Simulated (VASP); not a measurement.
# Be3BH3 (Pm-3m) in VASP: notebook

The runs below take Be3BH3 through relaxation of cell and atoms, single point, with PBE.

All numbers are computed with VASP 6.6.1; they aren't measurements. Logs are shortened: lines on timing, memory, paths and dates and some standing lists are left out, and cuts for length are marked.

## (1) The cell of the first run

Symmetry: Pm-3m, No. 221, cubic system. The conventional cell has a = 3.449 Å, b = 3.449 Å, c = 3.449 Å, α = 90.00°, β = 90.00°, γ = 90.00°. Be (site symmetry 4/mmm) has 4 H at 1.72 Å within 2.3 Å. B (site symmetry m-3m) has 6 H at 1.72 Å within 2.3 Å. Within 2.3 Å of H (site symmetry 4/mmm) lie 4 Be at 1.72 Å and 2 B at 1.72 Å.

The cell was generated, and may not be a known phase.

## (2) Relaxation of cell and atoms, PBE

Contents of INCAR:

```
PREC = Accurate ; ENCUT = 600
EDIFF = 1E-7 ; ISMEAR = 0
SIGMA = 0.1 ; LREAL = F
LASPH = T ; NELM = 120
ALGO = Normal ; ISIF = 3
LWAVE = F ; LCHARG = F
GGA = PE ; IBRION = 2
NSW = 90 ; EDIFFG = -0.04
GGA_COMPAT = F ; NELMIN = 4
```

Contents of KPOINTS:

```
regular mesh
0
Gamma
  6 6 6
```

Contents of POSCAR:

```
Be3BH3
1.0
    3.4493590140      0.0000000000      0.0000000000
    0.0000000000      3.4493590140      0.0000000000
    0.0000000000      0.0000000000      3.4493590140
Be B H
3 1 3
Direct
    0.5000000000      0.0000000000      0.0000000000
    0.0000000000      0.5000000000      0.0000000000
    0.0000000000      0.0000000000      0.5000000000
    0.5000000000      0.5000000000      0.5000000000
    0.5000000000      0.5000000000      0.0000000000
    0.0000000000      0.5000000000      0.5000000000
    0.5000000000      0.0000000000      0.5000000000
```

Potentials or basis: VASP PAW PBE potentials, release 64 (Be, B, H).

The run is started by

```console
> cat potpaw_PBE.64/Be/POTCAR potpaw_PBE.64/B/POTCAR potpaw_PBE.64/H/POTCAR > POTCAR
> mpirun -np 1 vasp_std > vasp.out
```

OUTCAR:

```text
PREC = Accurate
   ENCUT = 600
   EDIFF = 1E-7
   ISMEAR = 0
   LREAL = F
   LASPH = T
   NELM = 120
   ISIF = 3
   GGA = PE
   IBRION = 2
   NSW = 90
   EDIFFG = -0.04
   NELMIN = 4

 ion  position               nearest neighbor table
   1  0.500  0.000  0.000-
   2  0.000  0.500  0.000-
   3  0.000  0.000  0.500-
   4  0.500  0.500  0.500-
   5  0.500  0.500  0.000-
   6  0.000  0.500  0.500-
   7  0.500  0.000  0.500-

  LATTYP: Found a simple cubic cell.
 ALAT       =     3.4493590140

  Lattice vectors:

 A1 = (   3.4493590140,   0.0000000000,   0.0000000000)
 A2 = (   0.0000000000,   3.4493590140,   0.0000000000)
 A3 = (   0.0000000000,   0.0000000000,   3.4493590140)

Analysis of symmetry for initial positions (statically):
=====================================================================
 Subroutine PRICEL returns:
 Original cell was already a primitive cell.

 Routine SETGRP: Setting up the symmetry group for a
 simple cubic supercell.

 Subroutine GETGRP returns: Found 48 space group operations
 (whereof 48 operations were pure point group operations)
 out of a pool of 48 trial point group operations.

The static configuration has the point symmetry O_h .

Analysis of symmetry for dynamics (positions and initial velocities):
=====================================================================
 Subroutine PRICEL returns:
 Original cell was already a primitive cell.

 Routine SETGRP: Setting up the symmetry group for a
 simple cubic supercell.

 Subroutine GETGRP returns: Found 48 space group operations
 (whereof 48 operations were pure point group operations)
 out of a pool of 48 trial point group operations.

The dynamic configuration has the point symmetry O_h .

 Subroutine INISYM returns: Found 48 space group operations
 (whereof 48 operations are pure point group operations),
 and found     1 'primitive' translations

----------------------------------------------------------------------------------------

                                     Primitive cell

  volume of cell :      41.0407

  direct lattice vectors                    reciprocal lattice vectors
     3.449359014  0.000000000  0.000000000     0.289908936  0.000000000  0.000000000
     0.000000000  3.449359014  0.000000000     0.000000000  0.289908936  0.000000000
     0.000000000  0.000000000  3.449359014     0.000000000  0.000000000  0.289908936

  length of vectors
     3.449359014  3.449359014  3.449359014     0.289908936  0.289908936  0.289908936

  position of ions in fractional coordinates (direct lattice)
     0.500000000  0.000000000  0.000000000
     0.000000000  0.500000000  0.000000000
     0.000000000  0.000000000  0.500000000
     0.500000000  0.500000000  0.500000000
     0.500000000  0.500000000  0.000000000
     0.000000000  0.500000000  0.500000000
     0.500000000  0.000000000  0.500000000

  ion indices of the primitive-cell ions
   primitive index   ion index
                 1           1
                 2           2
                 3           3
                 4           4
                 5           5
                 6           6
                 7           7

----------------------------------------------------------------------------------------

 KPOINTS: regular mesh

Automatic generation of k-mesh.
 Grid dimensions read from file:
 generate k-points for:    6    6    6

 Generating k-lattice:

  Cartesian coordinates                     Fractional coordinates (reciprocal lattice)
     0.048318156  0.000000000  0.000000000     0.166666667  0.000000000  0.000000000
     0.000000000  0.048318156  0.000000000     0.000000000  0.166666667  0.000000000
     0.000000000  0.000000000  0.048318156     0.000000000  0.000000000  0.166666667

  Length of vectors
     0.048318156  0.048318156  0.048318156

  Shift w.r.t. Gamma in fractional coordinates (k-lattice)
     0.000000000  0.000000000  0.000000000

 Subroutine IBZKPT returns following result:
 ===========================================

 Found     20 irreducible k-points:

 Following reciprocal coordinates:
            Coordinates               Weight
  0.000000  0.000000  0.000000      1.000000
  0.166667  0.000000  0.000000      6.000000
  0.333333  0.000000  0.000000      6.000000
  0.500000  0.000000  0.000000      3.000000
  0.166667  0.166667  0.000000     12.000000
  0.333333  0.166667  0.000000     24.000000
[... 12 lines left out ...]
  0.500000  0.500000  0.333333      6.000000
  0.500000  0.500000  0.500000      1.000000
   k-points           NKPTS =     20   k-points in BZ     NKDIM =     20   number of bands    NBANDS=     10
   number of dos      NEDOS =    301   number of ions     NIONS =      7
   total plane-waves  NPLWV =  21952
   dimension x,y,z NGX =    28 NGY =   28 NGZ =   28
   dimension x,y,z NGXF=    56 NGYF=   56 NGZF=   56
   ions per type =               3   1   3
   NGX,Y,Z   is equivalent  to a cutoff of  13.49, 13.49, 13.49 a.u.
   NGXF,Y,Z  is equivalent  to a cutoff of  26.99, 26.99, 26.99 a.u.
 SYSTEM =  unknown system
   PREC   = accura    normal or accurate (medium, high low for compatibility)
   ISTART =      0    job   : 0-new  1-cont  2-samecut
   ICHARG =      2    charge: 1-file 2-atom 10-const
   ISPIN  =      1    spin polarized calculation?
   LNONCOLLINEAR =      F non collinear calculations
   LSORBIT =      F    spin-orbit coupling
   LASPH  =      T    aspherical Exc in radial PAW
   ENCUT  =  600.0 eV  44.10 Ry    6.64 a.u.   6.89  6.89  6.89*2*pi/ulx,y,z
   NELM   =    120;   NELMIN=  4; NELMDL= -5     # of ELM steps
   EDIFF  = 0.1E-06   stopping-criterion for ELM
   LREAL  =      F    real-space projection
   EDIFFG = -.4E-01   stopping-criterion for IOM
   NSW    =     90    number of steps for IOM
   IBRION =      2    ionic relax: 0-MD 1-quasi-New 2-CG
   NFREE  =      1    steps in history (QN), initial steepest desc. (CG)
   ISIF   =      3    stress and relaxation
   ISYM   =      2    0-nonsym 1-usesym 2-fastsym
   POTIM  = 0.5000    time-step for ionic-motion
   TEBEG  =    0.0;   TEEND  =   0.0 temperature during run
   PSTRESS=    0.0 pullay stress
   NELECT =      12.0000    total number of electrons
   NUPDOWN=      -1.0000    fix difference up-down
   EMIN   =  10.00;   EMAX   =-10.00  energy-range for DOS
   EFERMI =   0.00;   METHOD = LEGACY
   ISMEAR =     0;   SIGMA  =   0.10  broadening in eV -4-tet -1-fermi 0-gaus
   EFERMI_NEDOS =   21; number of points for ismear=-14 and -15
   IALGO  =     38    algorithm
   IMIX   =      4    mixing-type and parameters
     AMIX     =   0.40;   BMIX     =  1.00
     AMIX_MAG =   1.60;   BMIX_MAG =  1.00
  volume/ion in A,a.u.               =       5.86        39.57
  Fermi-wavevector in a.u.,A,eV,Ry     =   1.086585  2.053347 16.063935  1.180666
  Thomas-Fermi vector in A             =   2.222725
   LORBIT       =      0    0 simple, 1 ext, 2 COOP (PROOUT), +10 PAW based schemes
   GGA     = PE    functional components
   LHFCALC =     F    Hartree Fock is set to
   AEXX    =    0.0000 exact exchange contribution
   IVDW    =     0    specifies the selected vdW correction
   LEPSILON=     F    determine dielectric tensor
   LRPA    =     F    only Hartree local field effects (RPA)
 conjugate gradient relaxation of ions
 non-spin polarized calculation
 Gauss-broadening in eV      SIGMA  =   0.10
  energy-cutoff  :      600.00
  volume of cell :       41.04
 maximum number of plane-waves:      1406
 NGX is ok and might be reduce to    28

 number of electron      12.0000000 magnetization

 Free energy of the ion-electron system (eV)
  ---------------------------------------------------
  ext. energy  EPLUGINS =         0.00000000
  ---------------------------------------------------
  free energy    TOTEN  =       -22.12506432 eV

  energy without entropy =      -22.12229682  energy(sigma->0) =      -22.12368057

 E-fermi :   6.4279     XC(G=0): -10.8320

 val. band max:        6.2819755401   @ k =   0.5000   0.3333   0.0000
 cond. band min:       6.4824542277   @ k =   0.5000   0.5000   0.0000
 fundamental gap:      0.2004786876
 Fermi energy:         6.4279430471

 k-point     1 :       0.0000    0.0000    0.0000
  band No.  band energies     occupation
      1      -8.0725      2.00000
      2       1.8404      2.00000
      3       1.8404      2.00000
      4       2.5273      2.00000
      5       2.5273      2.00000
      6       2.5273      2.00000
      7       5.6411      2.00000
      8      11.4404      0.00000
      9      11.4404      0.00000
     10      11.4404      0.00000

 k-point     2 :       0.1667    0.0000    0.0000
  band No.  band energies     occupation
      1      -7.8149      2.00000
      2      -0.7172      2.00000
      3       1.7941      2.00000
      4       2.8418      2.00000
      5       2.8418      2.00000
      6       4.2676      2.00000
      7       7.1962      0.00000
      8      10.3510      0.00000
      9      10.3510      0.00000
     10      10.4179      0.00000

 k-point     3 :       0.3333    0.0000    0.0000
  band No.  band energies     occupation
      1      -7.0859      2.00000
      2      -3.1179      2.00000
      3       1.7033      2.00000
      4       3.7426      2.00000
      5       3.7426      2.00000
      6       4.9401      2.00000
      7       7.9969      0.00000
      8       7.9969      0.00000
      9       8.9987      0.00000
     10      11.0349      0.00000

 k-point     4 :       0.5000    0.0000    0.0000
  band No.  band energies     occupation
      1      -6.3974      2.00000
      2      -4.3727      2.00000
      3       1.6586      2.00000
      4       4.6609      2.00000
      5       4.6609      2.00000
      6       5.2304      2.00000
      7       6.5137      0.22508
      8       6.5137      0.22508
      9       8.3616      0.00000
     10      12.4466      0.00000

 k-point     5 :       0.1667    0.1667    0.0000
  band No.  band energies     occupation
      1      -7.5577      2.00000
      2      -0.8982      2.00000
      3      -0.1026      2.00000
      4       3.1548      2.00000
      5       3.2376      2.00000
      6       6.2264      1.99562
      7       7.5636      0.00000
      8       8.5832      0.00000
      9      10.2912      0.00000
     10      11.3437      0.00000

 k-point     6 :       0.3333    0.1667    0.0000
  band No.  band energies     occupation
      1      -6.8281      2.00000
      2      -2.9474      2.00000
      3      -0.0519      2.00000
      4       3.2706      2.00000
      5       4.0501      2.00000
      6       6.2320      1.99440
      7       7.8108      0.00000
      8       8.2989      0.00000
      9      10.4054      0.00000
     10      10.9022      0.00000
[... 131 lines left out ...]
 k-point    17 :       0.3333    0.3333    0.3333
  band No.  band energies     occupation
      1      -5.1343      2.00000
      2      -2.4619      2.00000
      3      -2.4619      2.00000
      4       0.8587      2.00000
      5       2.8471      2.00000
      6       5.7314      2.00000
      7       5.7314      2.00000
      8       8.6453      0.00000
      9      12.7023      0.00000
     10      12.7085      0.00000

 k-point    18 :       0.5000    0.3333    0.3333
  band No.  band energies     occupation
      1      -4.3953      2.00000
      2      -3.2865      2.00000
      3      -2.3437      2.00000
      4       1.5606      2.00000
      5       1.5740      2.00000
      6       5.1251      2.00000
      7       6.1268      1.99998
      8       7.3297      0.00000
      9      12.8414      0.00000
     10      13.4070      0.00000

 k-point    19 :       0.5000    0.5000    0.3333
  band No.  band energies     occupation
      1      -3.5294      2.00000
      2      -3.1076      2.00000
      3      -3.1076      2.00000
      4       1.1118      2.00000
      5       1.4731      2.00000
      6       5.4240      2.00000
      7       5.4240      2.00000
      8       5.8949      2.00000
      9      13.3626      0.00000
     10      14.9935      0.00000

 k-point    20 :       0.5000    0.5000    0.5000
  band No.  band energies     occupation
      1      -2.9955      2.00000
      2      -2.9955      2.00000
      3      -2.9955      2.00000
      4       0.0074      2.00000
      5       2.0202      2.00000
      6       4.8032      2.00000
      7       4.8032      2.00000
      8       4.8032      2.00000
      9      15.0627      0.00000
     10      15.0627      0.00000

------------------------ aborting loop because EDIFF is reached ----------------------------------------

  FORCE on cell =-STRESS in cart. coord.  units (eV):
  Direction    XX          YY          ZZ          XY          YZ          ZX
  --------------------------------------------------------------------------------------
  -------------------------------------------------------------------------------------
  Total       -0.1332263     -0.1332263     -0.1332263     -0.0000000     -0.0000000      0.0000000
  in kB       -5.2009801     -5.2009801     -5.2009801     -0.0000000     -0.0000000      0.0000000
  external PRESSURE =      -5.2009801 kB  Pullay stress =       0.0000000 kB

 VOLUME and BASIS-vectors are now :
 -----------------------------------------------------------------------------
  energy-cutoff  :      600.00
  volume of cell :       41.04
      direct lattice vectors                 reciprocal lattice vectors
     3.449359014  0.000000000  0.000000000     0.289908936  0.000000000  0.000000000
     0.000000000  3.449359014  0.000000000     0.000000000  0.289908936  0.000000000
     0.000000000  0.000000000  3.449359014     0.000000000  0.000000000  0.289908936

 POSITION                                       TOTAL-FORCE (eV/Angst)
 -----------------------------------------------------------------------------------
      1.72468      0.00000      0.00000         0.000000      0.000000      0.000000
      0.00000      1.72468      0.00000         0.000000      0.000000      0.000000
      0.00000      0.00000      1.72468         0.000000      0.000000      0.000000
      1.72468      1.72468      1.72468         0.000000      0.000000      0.000000
      1.72468      1.72468      0.00000         0.000000      0.000000      0.000000
      0.00000      1.72468      1.72468         0.000000      0.000000      0.000000
      1.72468      0.00000      1.72468         0.000000      0.000000      0.000000
 -----------------------------------------------------------------------------------
    total drift:                                0.000000      0.000000      0.000000

  FREE ENERGIE OF THE ION-ELECTRON SYSTEM (eV)
  ---------------------------------------------------
  free  energy   TOTEN  =       -22.1250643214 eV

  energy  without entropy=      -22.1222968156  energy(sigma->0) =      -22.12368057

 reached required accuracy - stopping structural energy minimisation
```

Wall time 14 s (1 thread of Intel Xeon 8481C, shared host); peak memory 0.15 GiB.

Results:

```yaml
Free_energy: -22.1251 eV
Pressure_after_relaxing: -0.5 GPa
Band_gap_on_the_k_mesh: zero (bands 6 and 7 overlap by 2.32 eV)
```

Final structure:
```
CELL_PARAMETERS angstrom
3.44936 0.00000 0.00000
0.00000 3.44936 0.00000
0.00000 0.00000 3.44936
ATOMIC_POSITIONS crystal
Be 0.50000 0.00000 0.00000
Be 0.00000 0.50000 0.00000
Be 0.00000 0.00000 0.50000
B 0.50000 0.50000 0.50000
H 0.50000 0.50000 0.00000
H 0.00000 0.50000 0.50000
H 0.50000 0.00000 0.50000
```

Levels at points of the mesh, in eV from the Fermi level:
```tsv
k point	band 3	band 4	band 5	band 6	band 7	band 8	band 9	band 10
(0.00, 0.00, 0.00)	-4.59	-3.90	-3.90	-3.90	-0.79	5.01	5.01	5.01
(0.50, 0.00, 0.00)	-4.77	-1.77	-1.77	-1.20	0.09	0.09	1.93	6.02
(0.50, 0.50, 0.00)	-9.83	-5.87	0.05	0.09	2.61	2.61	3.60	4.25
(0.50, 0.50, 0.50)	-9.42	-6.42	-4.41	-1.62	-1.62	-1.62	8.63	8.63
```

Caveat: the relaxation stopped at its first step, so nothing moved.

[end of part 1 of 2]

The gap in the log of VASP goes by the Fermi energy; the results here count the filled bands.